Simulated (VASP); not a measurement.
# PdCl4 (P1) in VASP: single point with PBE

Aim: the single point of PdCl4 with PBE.

Everything below comes from runs of VASP 6.6.1. Logs are shortened: lines on timing, memory, paths and dates and some standing lists are left out, and cuts for length are marked.

## Step 1: The cell of the first run

The typed cell holds 10 atoms: a = 2.860 Å, b = 10.318 Å, c = 15.208 Å, α = 90.00°, β = 91.63°, γ = 90.15°.

## Step 2: Single point, PBE

The input, INCAR:

```
PREC     = Accurate       # precision mode
ENCUT    = 520            # plane-wave cutoff, eV
EDIFF    = 1E-6           # SCF threshold, eV
ISMEAR   = 0              # smearing method
SIGMA    = 0.2            # smearing width, eV
LREAL    = F              # projectors in reciprocal space
LASPH    = T              # aspherical terms in the spheres
NELM     = 80             # most SCF steps
ALGO     = Normal         # electronic algorithm
ISIF     = 2              # what is computed and relaxed
LWAVE    = F              # write WAVECAR
LCHARG   = F              # write CHGCAR
GGA      = PE             # functional
NBANDS   = 49             # bands
```

The input, KPOINTS:

```
regular mesh
0
Gamma
  8 2 2
```

The input, POSCAR:

```
PdCl4
1.0
   -2.8592652619      0.0403532072      0.0037726359
    0.0135381985      0.0007445269    -10.3178079531
    0.2182002661    -15.2064019895      0.0004993665
Pd Cl
2 8
Direct
    0.4823368398      0.5056518766      0.7510304430
    0.5175617082      0.4942850563      0.2489679868
    0.4671875165      0.3407296678      0.6494990288
    0.4983388584      0.3326016312      0.1450599154
    0.4970719710      0.3562841968      0.8630674767
    0.5328024185      0.3413385199      0.3587438976
    0.4671916958      0.6551247914      0.6390279764
    0.5023259603      0.6474437545      0.1393157783
    0.4981217328      0.6705574118      0.8524503943
    0.5370612987      0.6559830937      0.3528371028
```

Potentials or basis: VASP PAW PBE potentials, release 64 (Pd, Cl).

On the command line:

```
> cat potpaw_PBE.64/Pd/POTCAR potpaw_PBE.64/Cl/POTCAR > POTCAR
> mpirun -np 1 vasp_std > vasp.out
```

OUTCAR:

```text
PREC = Accurate
   ENCUT = 520
   EDIFF = 1E-6
   ISMEAR = 0
   LREAL = F
   LASPH = T
   NELM = 80
   ISIF = 2
   GGA = PE

 ion  position               nearest neighbor table
   1  0.482  0.506  0.751-   9 2.30   5 2.30   3 2.30   7 2.30
   2  0.518  0.494  0.249-  10 2.30   6 2.30   8 2.30   4 2.30
   3  0.467  0.341  0.649-   1 2.30
   4  0.498  0.333  0.145-   2 2.30
   5  0.497  0.356  0.863-   1 2.30
   6  0.533  0.341  0.359-   2 2.30
   7  0.467  0.655  0.639-   1 2.30
   8  0.502  0.647  0.139-   2 2.30
   9  0.498  0.671  0.852-   1 2.30
  10  0.537  0.656  0.353-   2 2.30

  LATTYP: Found a triclinic cell.
 ALAT       =     2.8595524916
 B/A-ratio  =     5.3834625299
 C/A-ratio  =     3.6081928526
 COS(alpha) =     0.0005737036
 COS(beta)  =     0.0026302772
 COS(gamma) =     0.1576419384

  Lattice vectors:

 A1 = (  -2.8592652619,   0.0403532072,   0.0037726359)
 A2 = (  -2.6410649958, -15.1660487823,   0.0042720024)
 A3 = (  -0.0135381985,  -0.0007445269,  10.3178079531)

Analysis of symmetry for initial positions (statically):
=====================================================================
 Subroutine PRICEL returns:
 Original cell was already a primitive cell.

 Routine SETGRP: Setting up the symmetry group for a
 triclinic supercell.

 Subroutine GETGRP returns: Found  1 space group operations
 (whereof  1 operations were pure point group operations)
 out of a pool of  2 trial point group operations.

The static configuration has the point symmetry C_1 .

Analysis of symmetry for dynamics (positions and initial velocities):
=====================================================================
 Subroutine PRICEL returns:
 Original cell was already a primitive cell.

 Routine SETGRP: Setting up the symmetry group for a
 triclinic supercell.

 Subroutine GETGRP returns: Found  1 space group operations
 (whereof  1 operations were pure point group operations)
 out of a pool of  2 trial point group operations.

The dynamic configuration has the point symmetry C_1 .

 Subroutine INISYM returns: Found  1 space group operations
 (whereof  1 operations are pure point group operations),
 and found     1 'primitive' translations

----------------------------------------------------------------------------------------

                                     Primitive cell

  volume of cell :     448.5178

  direct lattice vectors                    reciprocal lattice vectors
    -2.859265262  0.040353207  0.003772636    -0.349811646 -0.005019545 -0.000459357
     0.013538198  0.000744527-10.317807953    -0.000127951 -0.000005019 -0.096919980
     0.218200266-15.206401989  0.000499366    -0.000928301 -0.065775097 -0.000005964

  length of vectors
     2.859552492 10.317816862 15.207967421     0.349847959  0.096920064  0.065781647

  position of ions in fractional coordinates (direct lattice)
     0.482336840  0.505651877  0.751030443
     0.517561708  0.494285056  0.248967987
     0.467187516  0.340729668  0.649499029
     0.498338858  0.332601631  0.145059915
     0.497071971  0.356284197  0.863067477
     0.532802418  0.341338520  0.358743898
     0.467191696  0.655124791  0.639027976
     0.502325960  0.647443755  0.139315778
     0.498121733  0.670557412  0.852450394
     0.537061299  0.655983094  0.352837103

  ion indices of the primitive-cell ions
   primitive index   ion index
                 1           1
                 2           2
                 3           3
                 4           4
                 5           5
                 6           6
                 7           7
                 8           8
                 9           9
                10          10

----------------------------------------------------------------------------------------

 KPOINTS: regular mesh

Automatic generation of k-mesh.
 Grid dimensions read from file:
 generate k-points for:    8    2    2

 Generating k-lattice:

  Cartesian coordinates                     Fractional coordinates (reciprocal lattice)
    -0.043726456 -0.000627443 -0.000057420     0.125000000  0.000000000 -0.000000000
    -0.000063976 -0.000002509 -0.048459990    -0.000000000  0.500000000  0.000000000
    -0.000464150 -0.032887548 -0.000002982     0.000000000  0.000000000  0.500000000

  Length of vectors
     0.043730995  0.048460032  0.032890824

  Shift w.r.t. Gamma in fractional coordinates (k-lattice)
     0.000000000  0.000000000  0.000000000

 Subroutine IBZKPT returns following result:
 ===========================================

 Found     20 irreducible k-points:

 Following reciprocal coordinates:
            Coordinates               Weight
  0.000000  0.000000  0.000000      1.000000
  0.125000  0.000000  0.000000      2.000000
  0.250000  0.000000  0.000000      2.000000
  0.375000  0.000000  0.000000      2.000000
  0.500000  0.000000  0.000000      1.000000
 -0.000000  0.500000 -0.000000      1.000000
[... 12 lines left out ...]
  0.375000  0.500000  0.500000      2.000000
  0.500000  0.500000  0.500000      1.000000
   k-points           NKPTS =     20   k-points in BZ     NKDIM =     20   number of bands    NBANDS=     49
   number of dos      NEDOS =    301   number of ions     NIONS =     10
   total plane-waves  NPLWV = 230400
   dimension x,y,z NGX =    24 NGY =   80 NGZ =  120
   dimension x,y,z NGXF=    48 NGYF=  160 NGZF=  240
   ions per type =               2   8
   NGX,Y,Z   is equivalent  to a cutoff of  13.95, 12.89, 13.12 a.u.
   NGXF,Y,Z  is equivalent  to a cutoff of  27.91, 25.78, 26.24 a.u.
 SYSTEM =  unknown system
   PREC   = accura    normal or accurate (medium, high low for compatibility)
   ISTART =      0    job   : 0-new  1-cont  2-samecut
   ICHARG =      2    charge: 1-file 2-atom 10-const
   ISPIN  =      1    spin polarized calculation?
   LNONCOLLINEAR =      F non collinear calculations
   LSORBIT =      F    spin-orbit coupling
   LASPH  =      T    aspherical Exc in radial PAW
   ENCUT  =  520.0 eV  38.22 Ry    6.18 a.u.   5.32 19.18 28.28*2*pi/ulx,y,z
   NELM   =     80;   NELMIN=  2; NELMDL= -5     # of ELM steps
   EDIFF  = 0.1E-05   stopping-criterion for ELM
   LREAL  =      F    real-space projection
   EDIFFG = 0.1E-04   stopping-criterion for IOM
   NSW    =      0    number of steps for IOM
   IBRION =     -1    ionic relax: 0-MD 1-quasi-New 2-CG
   NFREE  =      0    steps in history (QN), initial steepest desc. (CG)
   ISIF   =      2    stress and relaxation
   ISYM   =      2    0-nonsym 1-usesym 2-fastsym
   POTIM  = 0.5000    time-step for ionic-motion
   TEBEG  =    0.0;   TEEND  =   0.0 temperature during run
   PSTRESS=    0.0 pullay stress
   NELECT =      76.0000    total number of electrons
   NUPDOWN=      -1.0000    fix difference up-down
   EMIN   =  10.00;   EMAX   =-10.00  energy-range for DOS
   EFERMI =   0.00;   METHOD = LEGACY
   ISMEAR =     0;   SIGMA  =   0.20  broadening in eV -4-tet -1-fermi 0-gaus
   EFERMI_NEDOS =   21; number of points for ismear=-14 and -15
   IALGO  =     38    algorithm
   IMIX   =      4    mixing-type and parameters
     AMIX     =   0.40;   BMIX     =  1.00
     AMIX_MAG =   1.60;   BMIX_MAG =  1.00
  volume/ion in A,a.u.               =      44.85       302.67
  Fermi-wavevector in a.u.,A,eV,Ry     =   0.905912  1.711926 11.165989  0.820677
  Thomas-Fermi vector in A             =   2.029537
   LORBIT       =      0    0 simple, 1 ext, 2 COOP (PROOUT), +10 PAW based schemes
   GGA     = PE    functional components
   LHFCALC =     F    Hartree Fock is set to
   AEXX    =    0.0000 exact exchange contribution
   IVDW    =     0    specifies the selected vdW correction
   LEPSILON=     F    determine dielectric tensor
   LRPA    =     F    only Hartree local field effects (RPA)
 non-spin polarized calculation
 Gauss-broadening in eV      SIGMA  =   0.20
  energy-cutoff  :      520.00
  volume of cell :      448.52
 maximum number of plane-waves:     12134
 NGX is ok and might be reduce to    24
   NGX = 11   NGY = 39   NGZ = 57

 number of electron      76.0000001 magnetization

 Free energy of the ion-electron system (eV)
  ---------------------------------------------------
  ext. energy  EPLUGINS =         0.00000000
  ---------------------------------------------------
  free energy    TOTEN  =       -26.85483204 eV

  energy without entropy =      -26.74654867  energy(sigma->0) =      -26.80069036

 E-fermi :  -2.3306     XC(G=0):  -5.6019

 val. band max:       -2.6324948826   @ k =   0.1250   0.0000   0.0000
 cond. band min:      -2.2290492690   @ k =   0.1250   0.0000   0.0000
 fundamental gap:      0.4034456136
 Fermi energy:        -2.3305747031

 k-point     1 :       0.0000    0.0000    0.0000
  band No.  band energies     occupation
      1     -17.5388      2.00000
      2     -17.5265      2.00000
      3     -17.0938      2.00000
      4     -17.0920      2.00000
      5     -17.0800      2.00000
      6     -17.0778      2.00000
[... 41 lines left out ...]
     48       4.7113      0.00000
     49       5.0952      0.00000

 k-point     2 :       0.1250    0.0000    0.0000
  band No.  band energies     occupation
      1     -17.4053      2.00000
      2     -17.3933      2.00000
      3     -16.9628      2.00000
      4     -16.9610      2.00000
      5     -16.9493      2.00000
      6     -16.9472      2.00000
[... 41 lines left out ...]
     48       5.0228      0.00000
     49       5.3583      0.00000

 k-point     3 :       0.2500    0.0000    0.0000
  band No.  band energies     occupation
      1     -17.0551      2.00000
      2     -17.0441      2.00000
      3     -16.6181      2.00000
      4     -16.6166      2.00000
      5     -16.6059      2.00000
      6     -16.6039      2.00000
[... 873 lines left out ...]
     48       6.1082      0.00000
     49       6.3663      0.00000

 k-point    20 :       0.5000    0.5000    0.5000
  band No.  band energies     occupation
      1     -16.4646      2.00000
      2     -16.4636      2.00000
      3     -16.0591      2.00000
      4     -16.0580      2.00000
      5     -16.0322      2.00000
      6     -16.0313      2.00000
[... 41 lines left out ...]
     48       6.6515      0.00000
     49       6.8450      0.00000

------------------------ aborting loop because EDIFF is reached ----------------------------------------

  FORCE on cell =-STRESS in cart. coord.  units (eV):
  Direction    XX          YY          ZZ          XY          YZ          ZX
  --------------------------------------------------------------------------------------
  -------------------------------------------------------------------------------------
  Total       -0.2457371     -0.3992958     -0.3776939     -0.0024103      0.0162523     -0.0060940
  in kB       -0.8778124     -1.4263488     -1.3491830     -0.0086101      0.0580557     -0.0217689
  external PRESSURE =      -1.2177814 kB  Pullay stress =       0.0000000 kB

 VOLUME and BASIS-vectors are now :
 -----------------------------------------------------------------------------
  energy-cutoff  :      520.00
  volume of cell :      448.52
      direct lattice vectors                 reciprocal lattice vectors
    -2.859265262  0.040353207  0.003772636    -0.349811646 -0.005019545 -0.000459357
     0.013538198  0.000744527-10.317807953    -0.000127951 -0.000005019 -0.096919980
     0.218200266-15.206401989  0.000499366    -0.000928301 -0.065775097 -0.000005964

 POSITION                                       TOTAL-FORCE (eV/Angst)
 -----------------------------------------------------------------------------------
     -1.20841    -11.40063     -5.21502        -0.001180      0.008489      0.005928
     -1.41883     -3.76465     -5.09786        -0.001250     -0.000447     -0.007055
     -1.18948     -9.85744     -3.51350         0.003730     -0.023745     -0.021297
     -1.38873     -2.18548     -3.42977        -0.003345     -0.023362     -0.021276
     -1.22812    -13.10383     -3.67377        -0.001641      0.027361     -0.021839
     -1.44052     -5.43345     -3.51968         0.000432      0.023714     -0.019801
     -1.18752     -9.69798     -6.75737        -0.000139     -0.025239      0.023151
     -1.39712     -2.09774     -6.67824        -0.000263     -0.021084      0.027099
     -1.22918    -12.94210     -6.91638        -0.000852      0.014532      0.012922
     -1.44973     -5.34322     -6.76611         0.004507      0.019783      0.022169
 -----------------------------------------------------------------------------------
    total drift:                               -0.000185     -0.000177     -0.000123

  FREE ENERGIE OF THE ION-ELECTRON SYSTEM (eV)
  ---------------------------------------------------
  free  energy   TOTEN  =       -26.8548320396 eV

  energy  without entropy=      -26.7465486722  energy(sigma->0) =      -26.80069036
```

Wall time 6.1 min (1 thread of Intel Xeon 6975P-C (Granite Rapids), shared host); peak memory 0.71 GiB.

Results:

```yaml
Free_energy: -26.8548 eV
Pressure: -0.1 GPa
Largest_force: 0.035 eV/Å
Band_gap_on_the_k_mesh: zero (bands 38 and 39 overlap by 1.80 eV)
```

Forces on the atoms (eV/Å):
```
Pd  -0.001  0.008  0.006
Pd  -0.001  0.000 -0.007
Cl   0.004 -0.024 -0.021
Cl  -0.003 -0.023 -0.021
Cl  -0.002  0.027 -0.022
Cl   0.000  0.024 -0.020
Cl   0.000 -0.025  0.023
Cl   0.000 -0.021  0.027
Cl  -0.001  0.015  0.013
Cl   0.005  0.020  0.022
```

Levels at points of the mesh, in eV from the Fermi level:
| k point | band 34 | band 35 | band 36 | band 37 | band 38 | band 39 | band 40 | band 41 | band 42 | band 43 |
| --- | --- | --- | --- | --- | --- | --- | --- | --- | --- | --- |
| (0.00, 0.00, 0.00) | 0.22 | 0.50 | 0.50 | 0.80 | 0.80 | 0.81 | 0.81 | 0.95 | 1.12 | 4.93 |
| (0.50, 0.00, 0.00) | -1.02 | -0.68 | -0.61 | -0.60 | -0.54 | 0.20 | 0.23 | 1.55 | 1.64 | 4.38 |
| (0.00, 0.50, 0.00) | 0.22 | 0.50 | 0.50 | 0.80 | 0.80 | 0.81 | 0.81 | 0.94 | 1.12 | 5.19 |
| (0.50, 0.50, 0.00) | -1.02 | -0.68 | -0.61 | -0.60 | -0.54 | 0.20 | 0.23 | 1.55 | 1.64 | 4.38 |
| (0.00, 0.00, 0.50) | 0.22 | 0.50 | 0.50 | 0.80 | 0.80 | 0.81 | 0.81 | 1.03 | 1.04 | 5.21 |
| (0.50, 0.00, 0.50) | -1.10 | -0.64 | -0.64 | -0.58 | -0.57 | 0.21 | 0.21 | 1.59 | 1.60 | 4.41 |
| (0.00, 0.50, 0.50) | 0.22 | 0.50 | 0.50 | 0.80 | 0.80 | 0.81 | 0.81 | 1.03 | 1.03 | 5.46 |
| (0.50, 0.50, 0.50) | -1.10 | -0.64 | -0.64 | -0.58 | -0.57 | 0.21 | 0.21 | 1.59 | 1.60 | 4.42 |

The gap in the log of VASP goes by the Fermi energy; the results here count the filled bands.